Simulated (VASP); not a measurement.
# CoSi2 (Fm-3m) in VASP: single point with BLYP+D4

Aim: the single point of CoSi2 with BLYP+D4.

All numbers are computed with VASP 6.6.1; they aren't measurements. Logs are shortened: lines on timing, memory, paths and dates and some standing lists are left out, and cuts for length are marked.

### 1 The cell of the first run

It takes space group Fm-3m (No. 225, cubic). The conventional cell has a = 5.426 Å, b = 5.426 Å, c = 5.426 Å, α = 90.00°, β = 90.00°, γ = 90.00°. Within 3.1 Å of Co (site symmetry m-3m) lie 8 Si at 2.35 Å. Within 3.1 Å of Si (site symmetry -43m) lie 4 Co at 2.35 Å and 6 Si at 2.71 Å.

### 2 Single point, BLYP+D4, collinear spin, ferromagnetic start

The input, INCAR:

```
AGGAC    = 1.0          
AGGAX    = 1.0          
ALDAC    = 0.0          
ALDAX    = 1.0          
ALGO     = Normal         # electronic algorithm
EDIFF    = 1E-6           # SCF threshold, eV
ENCUT    = 690            # plane-wave cutoff, eV
GGA      = B5             # functional
GGA_COMPAT= False        
ISIF     = 2              # what is computed and relaxed
ISMEAR   = -5             # smearing method
ISPIN    = 2              # spin polarisation
IVDW     = 13             # dispersion correction
LASPH    = True           # aspherical terms in the spheres
LCHARG   = True           # write CHGCAR
LELF     = True           # ELF
LMAXMIX  = 4              # l up to which the mixer works
LORBIT   = 11             # projections on sites
LREAL    = False          # projectors in reciprocal space
LVHAR    = True         
LWAVE    = False          # write WAVECAR
MAGMOM   = 4 0 0          # initial moments
NBANDS   = 24             # bands
NELM     = 200            # most SCF steps
NUPDOWN  = 4.0            # fixed moment
PREC     = Accurate       # precision mode
SIGMA    = 0.05           # smearing width, eV
VDW_A1   = 0.44488865   
VDW_A2   = 4.0933009    
VDW_S6   = 1.0          
VDW_S8   = 2.34076671
```

The input, KPOINTS:

```
k-points
0
Gamma
  9 9 9
```

The input, POSCAR:

```
CoSi2
1.0
    0.0000000000      2.7132408834      2.7132408834
    2.7132408834      0.0000000000      2.7132408834
    2.7132408834      2.7132408834      0.0000000000
Co Si
1 2
Direct
    0.0000000000      0.0000000000      0.0000000000
    0.7500000000      0.7500000000      0.7500000000
    0.2500000000      0.2500000000      0.2500000000
```

Potentials or basis: VASP PAW PBE potentials, release 64 (Co_sv, Si).

Started as:

```
$ cat potpaw_PBE.64/Co_sv/POTCAR potpaw_PBE.64/Si/POTCAR > POTCAR
$ mpirun -np 1 vasp_std > vasp.out
```

OUTCAR:

```text
EDIFF = 1E-6
   ENCUT = 690
   GGA = B5
   ISIF = 2
   ISMEAR = -5
   ISPIN = 2
   IVDW = 13
   LASPH = True
   LORBIT = 11
   LREAL = False
   NELM = 200
   NUPDOWN = 4.0
   PREC = Accurate

 ion  position               nearest neighbor table
   1  0.000  0.000  0.000-   2 2.35   2 2.35   2 2.35   2 2.35   3 2.35   3 2.35   3 2.35   3 2.35

   2  0.750  0.750  0.750-   1 2.35   1 2.35   1 2.35   1 2.35   3 2.71   3 2.71   3 2.71   3 2.71
                             3 2.71   3 2.71
   3  0.250  0.250  0.250-   1 2.35   1 2.35   1 2.35   1 2.35   2 2.71   2 2.71   2 2.71   2 2.71
                             2 2.71   2 2.71

  LATTYP: Found a face centered cubic cell.
 ALAT       =     5.4264817668

  Lattice vectors:

 A1 = (   0.0000000000,   2.7132408834,   2.7132408834)
 A2 = (   2.7132408834,   0.0000000000,   2.7132408834)
 A3 = (   2.7132408834,   2.7132408834,   0.0000000000)

Analysis of symmetry for initial positions (statically):
=====================================================================
 Subroutine PRICEL returns:
 Original cell was already a primitive cell.

 Routine SETGRP: Setting up the symmetry group for a
 face centered cubic supercell.

 Subroutine GETGRP returns: Found 48 space group operations
 (whereof 48 operations were pure point group operations)
 out of a pool of 48 trial point group operations.

The static configuration has the point symmetry O_h .

Analysis of symmetry for dynamics (positions and initial velocities):
=====================================================================
 Subroutine PRICEL returns:
 Original cell was already a primitive cell.

 Routine SETGRP: Setting up the symmetry group for a
 face centered cubic supercell.

 Subroutine GETGRP returns: Found 48 space group operations
 (whereof 48 operations were pure point group operations)
 out of a pool of 48 trial point group operations.

The dynamic configuration has the point symmetry O_h .

Analysis of structural, dynamic, and magnetic symmetry:
=====================================================================
 Subroutine PRICEL returns:
 Original cell was already a primitive cell.

 Routine SETGRP: Setting up the symmetry group for a
 face centered cubic supercell.

 Subroutine GETGRP returns: Found 48 space group operations
 (whereof 48 operations were pure point group operations)
 out of a pool of 48 trial point group operations.

The overall configuration has the point symmetry O_h .

 Subroutine INISYM returns: Found 48 space group operations
 (whereof 48 operations are pure point group operations),
 and found     1 'primitive' translations

----------------------------------------------------------------------------------------

                                     Primitive cell

  volume of cell :      39.9480

  direct lattice vectors                    reciprocal lattice vectors
     0.000000000  2.713240883  2.713240883    -0.184281463  0.184281463  0.184281463
     2.713240883  0.000000000  2.713240883     0.184281463 -0.184281463  0.184281463
     2.713240883  2.713240883  0.000000000     0.184281463  0.184281463 -0.184281463

  length of vectors
     3.837102055  3.837102055  3.837102055     0.319184857  0.319184857  0.319184857

  position of ions in fractional coordinates (direct lattice)
     0.000000000  0.000000000  0.000000000
     0.750000000  0.750000000  0.750000000
     0.250000000  0.250000000  0.250000000

  ion indices of the primitive-cell ions
   primitive index   ion index
                 1           1
                 2           2
                 3           3

----------------------------------------------------------------------------------------

 KPOINTS: k-points

Automatic generation of k-mesh.
 Grid dimensions read from file:
 generate k-points for:    9    9    9

 Generating k-lattice:

  Cartesian coordinates                     Fractional coordinates (reciprocal lattice)
    -0.020475718  0.020475718  0.020475718     0.111111111  0.000000000  0.000000000
     0.020475718 -0.020475718  0.020475718     0.000000000  0.111111111  0.000000000
     0.020475718  0.020475718 -0.020475718     0.000000000  0.000000000  0.111111111

  Length of vectors
     0.035464984  0.035464984  0.035464984

  Shift w.r.t. Gamma in fractional coordinates (k-lattice)
     0.000000000  0.000000000  0.000000000

 TETIRR: Found    115 inequivalent tetrahedra from     4374

 Subroutine IBZKPT returns following result:
 ===========================================

 Found     35 irreducible k-points:

 Following reciprocal coordinates:
            Coordinates               Weight
  0.000000  0.000000  0.000000      1.000000
  0.111111  0.000000  0.000000      8.000000
  0.222222  0.000000  0.000000      8.000000
  0.333333  0.000000  0.000000      8.000000
  0.444444  0.000000  0.000000      8.000000
  0.111111  0.111111  0.000000      6.000000
[... 16 lines left out ...]
 -0.333333  0.333333  0.000000     12.000000
  0.444444  0.444444  0.000000      6.000000
 [... further k-points ...]
   k-points           NKPTS =     35   k-points in BZ     NKDIM =     35   number of bands    NBANDS=     24
   number of dos      NEDOS =    301   number of ions     NIONS =      3
   total plane-waves  NPLWV =  46656
   dimension x,y,z NGX =    36 NGY =   36 NGZ =   36
   dimension x,y,z NGXF=    72 NGYF=   72 NGZF=   72
   ions per type =               1   2
   NGX,Y,Z   is equivalent  to a cutoff of  15.60, 15.60, 15.60 a.u.
   NGXF,Y,Z  is equivalent  to a cutoff of  31.19, 31.19, 31.19 a.u.
 SYSTEM =  unknown system
   PREC   = accura    normal or accurate (medium, high low for compatibility)
   ISTART =      0    job   : 0-new  1-cont  2-samecut
   ICHARG =      2    charge: 1-file 2-atom 10-const
   ISPIN  =      2    spin polarized calculation?
   LNONCOLLINEAR =      F non collinear calculations
   LSORBIT =      F    spin-orbit coupling
   LASPH  =      T    aspherical Exc in radial PAW
   ENCUT  =  690.0 eV  50.71 Ry    7.12 a.u.   8.22  8.22  8.22*2*pi/ulx,y,z
   NELM   =    200;   NELMIN=  2; NELMDL= -5     # of ELM steps
   EDIFF  = 0.1E-05   stopping-criterion for ELM
   LREAL  =      F    real-space projection
[... 7 lines left out ...]
   TEBEG  =    0.0;   TEEND  =   0.0 temperature during run
   PSTRESS=    0.0 pullay stress
   NELECT =      25.0000    total number of electrons
   NUPDOWN=       4.0000    fix difference up-down
   EMIN   =  10.00;   EMAX   =-10.00  energy-range for DOS
   EFERMI =   0.00;   METHOD = LEGACY
   ISMEAR =    -5;   SIGMA  =   0.05  broadening in eV -4-tet -1-fermi 0-gaus
   EFERMI_NEDOS =   21; number of points for ismear=-14 and -15
   IALGO  =     38    algorithm
   IMIX   =      4    mixing-type and parameters
     AMIX     =   0.40;   BMIX     =  1.00
     AMIX_MAG =   1.60;   BMIX_MAG =  1.00
  volume/ion in A,a.u.               =      13.32        89.86
  Fermi-wavevector in a.u.,A,eV,Ry     =   1.400307  2.646196 26.679102  1.960859
  Thomas-Fermi vector in A             =   2.523280
   LORBIT       =     11    0 simple, 1 ext, 2 COOP (PROOUT), +10 PAW based schemes
   GGA     = B5    functional components
   LHFCALC =     F    Hartree Fock is set to
   AEXX    =    0.0000 exact exchange contribution
   IVDW    =    13    specifies the selected vdW correction
   LEPSILON=     F    determine dielectric tensor
   LRPA    =     F    only Hartree local field effects (RPA)
 spin polarized calculation
 Fermi weights with tetrahedron method with Bloechl corrections
  energy-cutoff  :      690.00
  volume of cell :       39.95
 maximum number of plane-waves:      1657
 NGX is ok and might be reduce to    36

 number of electron      24.9999994 magnetization       4.0000000

 Free energy of the ion-electron system (eV)
  ---------------------------------------------------
  ext. energy  EPLUGINS =         0.00000000
  ---------------------------------------------------
  free energy    TOTEN  =       -11.26314604 eV

  energy without entropy =      -11.26314604  energy(sigma->0) =      -11.26314604

 E-fermi :   9.0025     XC(G=0): -11.0649

 val. band max:       13.6740505403   @ k =   0.2222   0.0000   0.0000
 cond. band min:       8.9121252481   @ k =   0.4444   0.4444   0.0000
 fundamental gap:     -4.7619252923
 Fermi energy:        13.6507678751

 spin component 1

 k-point     1 :       0.0000    0.0000    0.0000
  band No.  band energies     occupation
      1     -86.2399      1.00000
      2     -49.7491      1.00000
      3     -49.7491      1.00000
      4     -49.7491      1.00000
      5      -2.5792      1.00000
      6       5.3186      1.00000
[... 16 lines left out ...]
     23      20.7975      0.00000
     24      24.0758      0.00000

 k-point     2 :       0.1111    0.0000    0.0000
  band No.  band energies     occupation
      1     -86.2399      1.00000
      2     -49.7493      1.00000
      3     -49.7491      1.00000
      4     -49.7491      1.00000
      5      -2.3980      1.00000
      6       5.0277      1.00000
[... 16 lines left out ...]
     23      21.5809      0.00000
     24      24.6588      0.00000
[... 565 lines left out ...]
     23      25.8973      0.00000
     24      26.7147      0.00000

 k-point    24 :       0.4444    0.4444    0.0000
  band No.  band energies     occupation
      1     -86.2398      1.00000
      2     -49.7510      1.00000
      3     -49.7499      1.00000
      4     -49.7499      1.00000
      5       0.9381      1.00000
      6       3.4596      1.00000
[... 16 lines left out ...]
     23      24.9243      0.00000
     24      24.9243      0.00000

 [... further k-points ...]

 spin component 2

 k-point     1 :       0.0000    0.0000    0.0000
  band No.  band energies     occupation
      1     -83.7649      1.00000
      2     -47.3582      1.00000
      3     -47.3582      1.00000
      4     -47.3582      1.00000
      5      -1.7898      1.00000
      6       6.6882      1.00000
[... 16 lines left out ...]
     23      21.5656      0.00000
     24      24.8900      0.00000

 k-point     2 :       0.1111    0.0000    0.0000
  band No.  band energies     occupation
      1     -83.7649      1.00000
      2     -47.3585      1.00000
      3     -47.3583      1.00000
      4     -47.3583      1.00000
      5      -1.6082      1.00000
      6       6.2972      1.00000
[... 16 lines left out ...]
     23      22.3574      0.00000
     24      25.4768      0.00000
[... 565 lines left out ...]
     23      26.7211      0.00000
     24      27.5945      0.00000

 k-point    24 :       0.4444    0.4444    0.0000
  band No.  band energies     occupation
      1     -83.7648      1.00000
      2     -47.3604      1.00000
      3     -47.3591      1.00000
      4     -47.3591      1.00000
      5       1.7443      1.00000
      6       4.4973      1.00000
[... 16 lines left out ...]
     23      25.8594      0.00000
     24      25.8594      0.00000

 [... further k-points ...]

------------------------ aborting loop because EDIFF is reached ----------------------------------------

  DFT-D4 for vdW energy calculation

  Edisp (eV):   -2.57230

  FORCE on cell =-STRESS in cart. coord.  units (eV):
  Direction    XX          YY          ZZ          XY          YZ          ZX
  --------------------------------------------------------------------------------------
  -------------------------------------------------------------------------------------
  Total       6.16490     6.16490     6.16490     0.00000     0.00000    -0.00000
  in kB     247.25301   247.25301   247.25301     0.00000     0.00000    -0.00000
  external pressure =      247.25 kB  Pullay stress =        0.00 kB

 VOLUME and BASIS-vectors are now :
 -----------------------------------------------------------------------------
  energy-cutoff  :      690.00
  volume of cell :       39.95
      direct lattice vectors                 reciprocal lattice vectors
     0.000000000  2.713240883  2.713240883    -0.184281463  0.184281463  0.184281463
     2.713240883  0.000000000  2.713240883     0.184281463 -0.184281463  0.184281463
     2.713240883  2.713240883  0.000000000     0.184281463  0.184281463 -0.184281463

 POSITION                                       TOTAL-FORCE (eV/Angst)
 -----------------------------------------------------------------------------------
      0.00000      0.00000      0.00000         0.000000     -0.000000     -0.000000
      4.06986      4.06986      4.06986         0.000000     -0.000000      0.000000
      1.35662      1.35662      1.35662        -0.000000      0.000000      0.000000
 -----------------------------------------------------------------------------------
    total drift:                               -0.000000      0.000000      0.000000

  FREE ENERGIE OF THE ION-ELECTRON SYSTEM (eV)
  ---------------------------------------------------
  free  energy   TOTEN  =       -13.8354500070 eV

  energy  without entropy=      -13.8354500070  energy(sigma->0) =      -13.83545001

 total charge

# of ion       s       p       d       tot
------------------------------------------
    1        2.273   6.166   6.744  15.182
    2        0.806   0.867   0.000   1.673
    3        0.806   0.867   0.000   1.673
--------------------------------------------------
tot          3.885   7.899   6.744  18.528

 magnetization (x)

# of ion       s       p       d       tot
------------------------------------------
    1        0.032   0.083   1.980   2.095
    2        0.124   0.226   0.000   0.350
    3        0.124   0.226   0.000   0.350
--------------------------------------------------
tot          0.280   0.535   1.980   2.794
```

Run time: 2 min. Hardware: 1 thread of Intel Xeon Platinum 8259CL at 2.50GHz (Skylake/Cascade Lake), shared host; peak memory 0.28 GiB.

Results:

| Item | Value |
| --- | --- |
| Free energy | -13.8355 eV |
| Pressure | 24.7 GPa |
| Net moment | 4.00 μB per cell |
| Site moments | Co +2.10; Si +0.35 μB |
| Valence electrons inside the program's atomic spheres | Co 15.18; Si 1.67 |
| Dispersion energy per atom | -0.857 eV |

Caveat: the cell stands under pressure; the PAW data sets were made with another functional, which shifts forces and pressure a little; the total moment is fixed, so each spin has its own Fermi level and the state may be an excited one.
